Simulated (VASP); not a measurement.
Here is a VASP 6.6.1 calculation.

INCAR

```
SYSTEM = Bi5Se3
PREC = Accurate
ENCUT = 520
EDIFF = 1E-7
ISMEAR = 0
SIGMA = 0.1
LREAL = Auto
LASPH = .True.
NELM = 80
ALGO = Normal
ISIF = 2
LWAVE = .False.
LCHARG = .True.
LDIPOL = .True.
IDIPOL = 3
DIPOL = 0.5 0.5 0.500
GGA = PS
LELF = .True.
LVHAR = .True.
LVACPOTAV = .True.
NBANDS = 107
```

KPOINTS

```
regular mesh
0
Gamma
  9 9 1
  0 0 0
```

POSCAR

```
Bi5Se3
1.0
    4.2615963455      0.0000000000      0.0000000000
   -2.1307981728      3.6906506959      0.0000000000
    0.0000000000      0.0000000000     43.0908237335
Bi Se
10 6
Direct
    0.0000000000      0.0000000000      0.1740509777
    0.6666666667      0.3333333333      0.2146890767
    0.0000000000      0.0000000000      0.3049125465
    0.3333333333      0.6666666667      0.3894574807
    0.6666666667      0.3333333333      0.4796809505
    0.3333333333      0.6666666667      0.5203190495
    0.6666666667      0.3333333333      0.6105425193
    0.0000000000      0.0000000000      0.6950874535
    0.3333333333      0.6666666667      0.7853109233
    0.0000000000      0.0000000000      0.8259490223
    0.3333333333      0.6666666667      0.2695926360
    0.6666666667      0.3333333333      0.3471850136
    0.0000000000      0.0000000000      0.4247773912
    0.0000000000      0.0000000000      0.5752226088
    0.3333333333      0.6666666667      0.6528149864
    0.6666666667      0.3333333333      0.7304073640
```

Potentials or basis: VASP PAW PBE potentials, release 64 (Bi_d, Se).

The run is started by

```console
$ cat potpaw_PBE.64/Bi_d/POTCAR potpaw_PBE.64/Se/POTCAR > POTCAR
$ mpirun -np 1 vasp_std > vasp.out
```

(1) What does it give for the largest force?

(2) What does it give for the band gap on the k mesh?

Answers

(1) 0.074 eV/Å.

(2) zero (bands 93 and 94 overlap by 0.04 eV).

Caveat: the PAW data sets were made with another functional, which shifts forces and pressure a little; spin-orbit coupling is left out, which moves the levels of the heavy elements.

The PBEsol single point behind this (16 atoms in its input) took 54 min of wall time on one MPI rank of AMD EPYC (Zen 3). The host was shared with other jobs, which can slow a run.
